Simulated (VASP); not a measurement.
# TiO2 (I4_1/amd) in VASP: notebook

TiO2 is run at these levels: PBE; tasks: single point.

Program: VASP 6.6.1. These are calculated values, not measurements. Logs are shortened: lines on timing, memory, paths and dates and some standing lists are left out, and cuts for length are marked.

## (1) The cell of the first run

It takes space group I4_1/amd (No. 141, tetragonal). Conventional cell: a = 3.821 Å, b = 3.821 Å, c = 9.873 Å, α = 90.00°, β = 90.00°, γ = 90.00°. Ti (site symmetry -4m2) has 6 O at 1.96 to 2.02 Å within 2.6 Å. Within 2.6 Å of O (site symmetry 2mm) lie 3 Ti at 1.96 to 2.02 Å and 2 O at 2.47 Å.

## (2) Single point, PBE (12.01 Å³/atom)

INCAR

```
SYSTEM = TiO2
ALGO = Normal
EDIFF = 1E-6
ENCUT = 600
GGA = PE
GGA_COMPAT = .False.
ISIF = 2
ISMEAR = 0
LASPH = .True.
LCHARG = .True.
LELF = .True.
LREAL = .False.
LVHAR = .True.
LWAVE = .False.
NBANDS = 33
NELM = 120
PREC = Accurate
SIGMA = 0.02
```

KPOINTS

```
k-points
0
Gamma
  10 10 10
  0 0 0
```

POSCAR

```
TiO2
1.0
   -1.9104307398      1.9104307398      4.9363415290
    1.9104307398     -1.9104307398      4.9363415290
    1.9104307398      1.9104307398     -4.9363415290
Ti O
2 4
Direct
    0.0000000000      0.0000000000      0.0000000000
    0.7500000000      0.2500000000      0.5000000000
    0.2044279845      0.2044279845      0.0000000000
    0.9544279845      0.4544279845      0.5000000000
    0.5455720155      0.0455720155      0.5000000000
    0.7955720155      0.7955720155      0.0000000000
```

Potentials or basis: VASP PAW PBE potentials, release 64 (Ti_sv, O).

On the command line:

```sh
> cat potpaw_PBE.64/Ti_sv/POTCAR potpaw_PBE.64/O/POTCAR > POTCAR
> mpirun -np 1 vasp_std > vasp.out
```

OUTCAR:

```text
SYSTEM = TiO2
   EDIFF = 1E-6
   ENCUT = 600
   GGA = PE
   ISIF = 2
   ISMEAR = 0
   LASPH = .True.
   LREAL = .False.
   NELM = 120
   PREC = Accurate

 ion  position               nearest neighbor table
   1  0.000  0.000  0.000-   5 1.96   4 1.96   5 1.96   4 1.96   3 2.02   6 2.02
   2  0.750  0.250  0.500-   6 1.96   3 1.96   6 1.96   3 1.96   4 2.02   5 2.02
   3  0.204  0.204  0.000-   2 1.96   2 1.96   1 2.02
   4  0.954  0.454  0.500-   1 1.96   1 1.96   2 2.02
   5  0.546  0.046  0.500-   1 1.96   1 1.96   2 2.02
   6  0.796  0.796  0.000-   2 1.96   2 1.96   1 2.02

  LATTYP: Found a body centered tetragonal cell.
 ALAT       =     3.8208614796
 C/A-ratio  =     2.5838892906

  Lattice vectors:

 A1 = (  -1.9104307398,   1.9104307398,   4.9363415290)
 A2 = (   1.9104307398,  -1.9104307398,   4.9363415290)
 A3 = (   1.9104307398,   1.9104307398,  -4.9363415290)

Analysis of symmetry for initial positions (statically):
=====================================================================
 Subroutine PRICEL returns:
 Original cell was already a primitive cell.

 Routine SETGRP: Setting up the symmetry group for a
 body centered tetragonal supercell.

 Subroutine GETGRP returns: Found 16 space group operations
 (whereof  8 operations were pure point group operations)
 out of a pool of 16 trial point group operations.

The static configuration has the point symmetry D_2d.
 The point group associated with its full space group is D_4h.

Analysis of symmetry for dynamics (positions and initial velocities):
=====================================================================
 Subroutine PRICEL returns:
 Original cell was already a primitive cell.

 Routine SETGRP: Setting up the symmetry group for a
 body centered tetragonal supercell.

 Subroutine GETGRP returns: Found 16 space group operations
 (whereof  8 operations were pure point group operations)
 out of a pool of 16 trial point group operations.

The dynamic configuration has the point symmetry D_2d.
 The point group associated with its full space group is D_4h.

 Subroutine INISYM returns: Found 16 space group operations
 (whereof  8 operations are pure point group operations),
 and found     1 'primitive' translations

----------------------------------------------------------------------------------------

[... 96 lines left out ...]
   LSORBIT =      F    spin-orbit coupling
   LASPH  =      T    aspherical Exc in radial PAW
   ENCUT  =  600.0 eV  44.10 Ry    6.64 a.u.  11.24 11.24 11.24*2*pi/ulx,y,z
   NELM   =    120;   NELMIN=  2; NELMDL= -5     # of ELM steps
   EDIFF  = 0.1E-05   stopping-criterion for ELM
   LREAL  =      F    real-space projection
   EDIFFG = 0.1E-04   stopping-criterion for IOM
   NSW    =      0    number of steps for IOM
   IBRION =     -1    ionic relax: 0-MD 1-quasi-New 2-CG
   NFREE  =      0    steps in history (QN), initial steepest desc. (CG)
   ISIF   =      2    stress and relaxation
   ISYM   =      2    0-nonsym 1-usesym 2-fastsym
   POTIM  = 0.5000    time-step for ionic-motion
   TEBEG  =    0.0;   TEEND  =   0.0 temperature during run
   PSTRESS=    0.0 pullay stress
   NELECT =      48.0000    total number of electrons
   NUPDOWN=      -1.0000    fix difference up-down
   EMIN   =  10.00;   EMAX   =-10.00  energy-range for DOS
   EFERMI =   0.00;   METHOD = LEGACY
   ISMEAR =     0;   SIGMA  =   0.02  broadening in eV -4-tet -1-fermi 0-gaus
   EFERMI_NEDOS =   21; number of points for ismear=-14 and -15
   IALGO  =     38    algorithm
   IMIX   =      4    mixing-type and parameters
     AMIX     =   0.40;   BMIX     =  1.00
     AMIX_MAG =   1.60;   BMIX_MAG =  1.00
  volume/ion in A,a.u.               =      12.01        81.05
  Fermi-wavevector in a.u.,A,eV,Ry     =   1.429704  2.701748 27.811017  2.044052
  Thomas-Fermi vector in A             =   2.549628
   LORBIT       =      0    0 simple, 1 ext, 2 COOP (PROOUT), +10 PAW based schemes
   GGA     = PE    functional components
   LHFCALC =     F    Hartree Fock is set to
   AEXX    =    0.0000 exact exchange contribution
   IVDW    =     0    specifies the selected vdW correction
   LEPSILON=     F    determine dielectric tensor
   LRPA    =     F    only Hartree local field effects (RPA)
 non-spin polarized calculation
 Gauss-broadening in eV      SIGMA  =   0.02
  energy-cutoff  :      600.00
  volume of cell :       72.07
 maximum number of plane-waves:      2422
 NGX is ok and might be reduce to    48

 number of electron      48.0000001 magnetization

 Free energy of the ion-electron system (eV)
  ---------------------------------------------------
  ext. energy  EPLUGINS =         0.00000000
  ---------------------------------------------------
  free energy    TOTEN  =       -53.85113722 eV

  energy without entropy =      -53.85113722  energy(sigma->0) =      -53.85113722

 E-fermi :   3.0764     XC(G=0): -10.4362

 val. band max:        2.8607361659   @ k =  -0.4000   0.4000   0.0000
 cond. band min:       4.9771944170   @ k =   0.0000   0.0000   0.0000
 fundamental gap:      2.1164582511
 Fermi energy:         3.0764283823

 k-point     1 :       0.0000    0.0000    0.0000
  band No.  band energies     occupation
      1     -53.6551      2.00000
      2     -53.6120      2.00000
      3     -30.0498      2.00000
      4     -29.8507      2.00000
      5     -29.8507      2.00000
      6     -29.7978      2.00000
[... 853 lines left out ...]
     32       8.9097      0.00000
     33       9.7743      0.00000

 [... further k-points ...]
[... 5 lines left out ...]
  --------------------------------------------------------------------------------------
  -------------------------------------------------------------------------------------
  Total       -2.0367188     -2.0367188     -1.9462727      0.0000000      0.0000000      0.0000000
  in kB      -45.2807757    -45.2807757    -43.2699604      0.0000000      0.0000000      0.0000000
  external PRESSURE =     -44.6105040 kB  Pullay stress =       0.0000000 kB

 VOLUME and BASIS-vectors are now :
 -----------------------------------------------------------------------------
  energy-cutoff  :      600.00
  volume of cell :       72.07
      direct lattice vectors                 reciprocal lattice vectors
    -1.910430740  1.910430740  4.936341529     0.000000000  0.261721082  0.101289588
     1.910430740 -1.910430740  4.936341529     0.261721082  0.000000000  0.101289588
     1.910430740  1.910430740 -4.936341529     0.261721082  0.261721082  0.000000000

 POSITION                                       TOTAL-FORCE (eV/Angst)
 -----------------------------------------------------------------------------------
      0.00000      0.00000      0.00000        -0.000000     -0.000000      0.000000
     -0.00000      1.91043      2.46817        -0.000000     -0.000000      0.000000
      0.00000      0.00000      2.01825         0.000000      0.000000      0.022024
      0.00000      1.91043      4.48642         0.000000      0.000000      0.022024
      0.00000      1.91043      0.44992        -0.000000     -0.000000     -0.022024
      0.00000      0.00000      7.85443        -0.000000     -0.000000     -0.022024
 -----------------------------------------------------------------------------------
    total drift:                                0.000000      0.000000      0.000000

  FREE ENERGIE OF THE ION-ELECTRON SYSTEM (eV)
  ---------------------------------------------------
  free  energy   TOTEN  =       -53.8511372171 eV

  energy  without entropy=      -53.8511372171  energy(sigma->0) =      -53.85113722
```

OSZICAR:

```text
N       E                     dE             d eps       ncg     rms          rms(c)
DAV:   1     0.691045713612E+03    0.69105E+03   -0.26243E+04  6732   0.184E+03
DAV:   2     0.374933123565E+02   -0.65355E+03   -0.60625E+03  7293   0.529E+02
DAV:   3    -0.663167183582E+02   -0.10381E+03   -0.10157E+03  9229   0.197E+02
DAV:   4    -0.714076730455E+02   -0.50910E+01   -0.50802E+01 10413   0.430E+01
DAV:   5    -0.716003874618E+02   -0.19271E+00   -0.19267E+00  8676   0.650E+00    0.306E+01
DAV:   6    -0.542586497757E+02    0.17342E+02   -0.82956E+01  9419   0.873E+01    0.119E+01
DAV:   7    -0.541878688397E+02    0.70781E-01   -0.16521E+01  9125   0.345E+01    0.891E+00
DAV:   8    -0.540174751440E+02    0.17039E+00   -0.53651E-01  8556   0.577E+00    0.680E+00
DAV:   9    -0.539789919004E+02    0.38483E-01   -0.13411E+00  9455   0.130E+01    0.335E+00
DAV:  10    -0.538682908156E+02    0.11070E+00   -0.76022E-01  9265   0.807E+00    0.109E+00
DAV:  11    -0.538525602771E+02    0.15731E-01   -0.61713E-02  9774   0.188E+00    0.546E-01
DAV:  12    -0.538518004470E+02    0.75983E-03   -0.11211E-02  8372   0.112E+00    0.219E-01
DAV:  13    -0.538511502156E+02    0.65023E-03   -0.18315E-03  9387   0.393E-01    0.429E-02
DAV:  14    -0.538511420325E+02    0.81832E-05   -0.16148E-04  9071   0.116E-01    0.337E-02
DAV:  15    -0.538511364414E+02    0.55911E-05   -0.10805E-04  8680   0.663E-02    0.546E-03
DAV:  16    -0.538511372171E+02   -0.77579E-06   -0.62854E-06  7959   0.168E-02
   1 F= -.53851137E+02 E0= -.53851137E+02  d E =-.138888E-54
```

It took 12 min on 1 thread of Oxide Virtual Turin-like, shared host; peak memory 0.44 GiB.

What came out:

```
Free energy            : -53.8511 eV
Pressure               : -4.5 GPa
Largest force          : 0.022 eV/Å
Band gap on the k mesh : 2.12 eV (least direct gap 2.36 eV)
```

Forces in eV/Å, atoms in the order of the input:
```
Ti   0.000  0.000  0.000
Ti   0.000  0.000  0.000
O    0.000  0.000  0.022
O    0.000  0.000  0.022
O    0.000  0.000 -0.022
O    0.000  0.000 -0.022
```

Stress tensor (GPa, compression positive):
```
-4.53  0.00  0.00
 0.00 -4.53  0.00
 0.00  0.00 -4.33
```

Levels at points of the mesh, in eV from the valence-band top:
| k point | band 22 | band 23 | band 24 | band 25 | band 26 | band 27 |
| --- | --- | --- | --- | --- | --- | --- |
| (0.00, 0.00, 0.00) | -0.77 | -0.35 | -0.35 | 2.12 | 2.72 | 3.95 |
| (0.50, 0.00, 0.00) | -0.82 | -0.78 | -0.62 | 3.14 | 3.37 | 3.39 |
| (0.50, 0.50, 0.00) | -1.85 | -0.06 | -0.06 | 3.09 | 3.09 | 3.56 |
| (0.50, 0.50, 0.50) | -1.18 | -0.06 | -0.06 | 2.41 | 2.41 | 3.64 |

Caveat: the cell stands under tension. A k mesh can miss the band edges.

## (3) Single point, PBE (12.36 Å³/atom)

This run uses another cell than the first one, of 12.36 Å³/atom.

INCAR

```
SYSTEM = TiO2
  PREC = Accurate
  ENCUT = 600
  EDIFF = 1E-6
  ISMEAR = 0
  SIGMA = 0.02
  LREAL = .False.
  LASPH = .True.
  NELM = 120
  ALGO = Normal
  ISIF = 2
  LWAVE = .False.
  LCHARG = .False.
  GGA = PE
  NBANDS = 33
  GGA_COMPAT = .False.
```

KPOINTS

```
regular mesh
0
Gamma
  10 10 10
  0 0 0
```

POSCAR

```
TiO2
1.0
   -1.9228739644      1.9228739644      5.0145826852
    1.9228739644     -1.9228739644      5.0145826852
    1.9228739644      1.9228739644     -5.0145826852
Ti O
2 4
Direct
    0.0000000000      0.0000000000      0.0000000000
    0.7500000000      0.2500000000      0.5000000000
    0.2027498938      0.2027498938      0.0000000000
    0.9527498938      0.4527498938      0.5000000000
    0.5472501062      0.0472501062      0.5000000000
    0.7972501062      0.7972501062      0.0000000000
```

Potentials or basis: VASP PAW PBE potentials, release 64 (Ti_sv, O).

On the command line:

```sh
> cat potpaw_PBE.64/Ti_sv/POTCAR potpaw_PBE.64/O/POTCAR > POTCAR
> mpirun -np 1 vasp_std > vasp.out
```

Wall time 7.8 min (1 thread of Oxide Virtual Turin-like, shared host); peak memory 0.45 GiB.

Results (log left out):

```yaml
Free_energy: -53.7679 eV
Pressure: -8.8 GPa
Largest_force: 0.021 eV/Å
Band_gap_on_the_k_mesh: 2.10 eV (least direct gap 2.31 eV)
```

Forces on the atoms (eV/Å):
```
Ti   0.000  0.000  0.000
Ti   0.000  0.000  0.000
O    0.000  0.000  0.021
O    0.000  0.000  0.021
O    0.000  0.000 -0.021
O    0.000  0.000 -0.021
```

Stress tensor (GPa, compression positive):
```
-8.92  0.00  0.00
 0.00 -8.92  0.00
 0.00  0.00 -8.72
```

Levels at points of the mesh, in eV from the valence-band top:
```
           k point  band 22  band 23  band 24  band 25  band 26  band 27
(0.00, 0.00, 0.00)    -0.77    -0.29    -0.29     2.10     2.66     3.90
(0.50, 0.00, 0.00)    -0.80    -0.70    -0.61     3.07     3.27     3.28
(0.50, 0.50, 0.00)    -1.75    -0.07    -0.07     2.98     2.98     3.43
(0.50, 0.50, 0.50)    -1.13    -0.03    -0.03     2.37     2.37     3.56
```

Caveat: the cell stands under tension.

## (4) Single point, PBE (12.71 Å³/atom)

This run uses another cell than the first one, of 12.71 Å³/atom.

INCAR

```
  PREC = Accurate
  ENCUT = 600
  EDIFF = 1E-6
  ISMEAR = 0
  SIGMA = 0.02
  LREAL = False
  LASPH = True
  NELM = 120
  ALGO = Normal
  ISIF = 2
  LWAVE = False
  LCHARG = False
  GGA = PE
  NBANDS = 33
  GGA_COMPAT = False
```

KPOINTS

```
regular mesh
0
Gamma
  10 10 10
```

POSCAR

```
TiO2
1.0
   -1.9364117426      1.9364117426      5.0846568928
    1.9364117426     -1.9364117426      5.0846568928
    1.9364117426      1.9364117426     -5.0846568928
Ti O
2 4
Direct
    0.0000000000      0.0000000000      0.0000000000
    0.7500000000      0.2500000000      0.5000000000
    0.2013465797      0.2013465797      0.0000000000
    0.9513465797      0.4513465797      0.5000000000
    0.5486534203      0.0486534203      0.5000000000
    0.7986534203      0.7986534203      0.0000000000
```

Potentials or basis: VASP PAW PBE potentials, release 64 (Ti_sv, O).

On the command line:

```sh
> cat potpaw_PBE.64/Ti_sv/POTCAR potpaw_PBE.64/O/POTCAR > POTCAR
> mpirun -np 1 vasp_std > vasp.out
```

OUTCAR:

```text
PREC = Accurate
   ENCUT = 600
   EDIFF = 1E-6
   ISMEAR = 0
   LREAL = False
   LASPH = True
   NELM = 120
   ISIF = 2
   GGA = PE

 ion  position               nearest neighbor table
   1  0.000  0.000  0.000-   5 2.00   4 2.00   5 2.00   4 2.00   3 2.05   6 2.05
   2  0.750  0.250  0.500-   6 2.00   3 2.00   6 2.00   3 2.00   4 2.05   5 2.05
   3  0.201  0.201  0.000-   2 2.00   2 2.00   1 2.05
   4  0.951  0.451  0.500-   1 2.00   1 2.00   2 2.05
   5  0.549  0.049  0.500-   1 2.00   1 2.00   2 2.05
   6  0.799  0.799  0.000-   2 2.00   2 2.00   1 2.05
[... 1074 lines left out ...]
  -------------------------------------------------------------------------------------
  Total       -6.0528400     -6.0528400     -5.9969699      0.0000000      0.0000000      0.0000000
  in kB     -127.1606432   -127.1606432   -125.9869014      0.0000000      0.0000000      0.0000000
  external PRESSURE =    -126.7693959 kB  Pullay stress =       0.0000000 kB

 VOLUME and BASIS-vectors are now :
 -----------------------------------------------------------------------------
  energy-cutoff  :      600.00
  volume of cell :       76.26
      direct lattice vectors                 reciprocal lattice vectors
    -1.936411743  1.936411743  5.084656893     0.000000000  0.258209548  0.098335052
     1.936411743 -1.936411743  5.084656893     0.258209548  0.000000000  0.098335052
     1.936411743  1.936411743 -5.084656893     0.258209548  0.258209548  0.000000000

 POSITION                                       TOTAL-FORCE (eV/Angst)
 -----------------------------------------------------------------------------------
      0.00000      0.00000      0.00000        -0.000000     -0.000000     -0.000000
     -0.00000      1.93641      2.54233        -0.000000     -0.000000     -0.000000
      0.00000      0.00000      2.04756        -0.000000      0.000000      0.015868
     -0.00000      1.93641      4.58988         0.000000     -0.000000      0.015868
      0.00000      1.93641      0.49477         0.000000     -0.000000     -0.015868
      0.00000      0.00000      8.12176        -0.000000      0.000000     -0.015868
 -----------------------------------------------------------------------------------
    total drift:                                0.000000     -0.000000      0.000000

  FREE ENERGIE OF THE ION-ELECTRON SYSTEM (eV)
  ---------------------------------------------------
  free  energy   TOTEN  =       -53.6309269380 eV

  energy  without entropy=      -53.6309269380  energy(sigma->0) =      -53.63092694
```

OSZICAR:

```text
N       E                     dE             d eps       ncg     rms          rms(c)
DAV:   1     0.687026791931E+03    0.68703E+03   -0.26135E+04  6732   0.182E+03
DAV:   2     0.363294579029E+02   -0.65070E+03   -0.60453E+03  7448   0.523E+02
DAV:   3    -0.666497462374E+02   -0.10298E+03   -0.10094E+03  9217   0.195E+02
DAV:   4    -0.717508453176E+02   -0.51011E+01   -0.50902E+01 10532   0.427E+01
DAV:   5    -0.719473902596E+02   -0.19654E+00   -0.19651E+00  8729   0.635E+00    0.293E+01
DAV:   6    -0.543754507721E+02    0.17572E+02   -0.87726E+01  9352   0.855E+01    0.132E+01
DAV:   7    -0.541524837146E+02    0.22297E+00   -0.19225E+01  9107   0.374E+01    0.858E+00
DAV:   8    -0.540153277314E+02    0.13716E+00   -0.60397E-01  8470   0.530E+00    0.726E+00
DAV:   9    -0.539181309141E+02    0.97197E-01   -0.25237E+00  9409   0.165E+01    0.506E+00
DAV:  10    -0.536468182654E+02    0.27131E+00   -0.14873E+00  9186   0.103E+01    0.110E+00
DAV:  11    -0.536326575868E+02    0.14161E-01   -0.91355E-02  9358   0.273E+00    0.518E-01
DAV:  12    -0.536326709616E+02   -0.13375E-04   -0.14453E-02  9336   0.140E+00    0.338E-01
DAV:  13    -0.536309329759E+02    0.17380E-02   -0.37978E-03  9658   0.542E-01    0.702E-02
DAV:  14    -0.536309161255E+02    0.16850E-04   -0.45991E-04  9897   0.137E-01    0.194E-02
DAV:  15    -0.536309268820E+02   -0.10756E-04   -0.22714E-05  8473   0.331E-02    0.794E-03
DAV:  16    -0.536309269380E+02   -0.55998E-07   -0.36962E-06  8045   0.131E-02
   1 F= -.53630927E+02 E0= -.53630927E+02  d E =-.413320E-60
```

It took 9.7 min on 1 thread of Oxide Virtual Turin-like, shared host; peak memory 0.44 GiB.

Results:

```
Free energy            : -53.6309 eV
Pressure               : -12.7 GPa
Largest force          : 0.016 eV/Å
Band gap on the k mesh : 2.08 eV (least direct gap 2.25 eV)
```

Forces in eV/Å, atoms in the order of the input:
```
Ti   0.000  0.000  0.000
Ti   0.000  0.000  0.000
O    0.000  0.000  0.016
O    0.000  0.000  0.016
O    0.000  0.000 -0.016
O    0.000  0.000 -0.016
```

Levels at points of the mesh, in eV from the valence-band top:
| k point | band 22 | band 23 | band 24 | band 25 | band 26 | band 27 |
| --- | --- | --- | --- | --- | --- | --- |
| (0.00, 0.00, 0.00) | -0.76 | -0.24 | -0.24 | 2.08 | 2.59 | 3.84 |
| (0.50, 0.00, 0.00) | -0.79 | -0.63 | -0.60 | 3.00 | 3.15 | 3.19 |
| (0.50, 0.50, 0.00) | -1.66 | -0.08 | -0.08 | 2.88 | 2.88 | 3.31 |
| (0.50, 0.50, 0.50) | -1.09 | 0.00 | 0.00 | 2.33 | 2.33 | 3.48 |

Caveat: the cell stands under tension. A k mesh can miss the band edges.

## (5) Overview

| cell | gap on the mesh (eV) | pressure (GPa) | largest force (eV/Å) |
| --- | --- | --- | --- |
| a = 5.627 Å, angles 140.3, 140.3, 57.4°, 6 atoms, atomic positions A | 2.12 | -4.5 | 0.02 |
| a = 5.704 Å, angles 140.6, 140.6, 56.9°, 6 atoms, atomic positions B | 2.10 | -8.8 | 0.02 |
| a = 5.775 Å, angles 140.8, 140.8, 56.6°, 6 atoms, atomic positions C | 2.08 | -12.7 | 0.02 |

Alike in all rows: task single point; level PBE; potentials or basis VASP PAW PBE potentials, release 64 (Ti_sv, O); no spin polarisation; k mesh 10 × 10 × 10; cutoff (eV) 600; smearing gaussian 0.02 eV.

Caveats: the cell stands under tension.

Absolute energies hang on the potentials; compare differences alone.
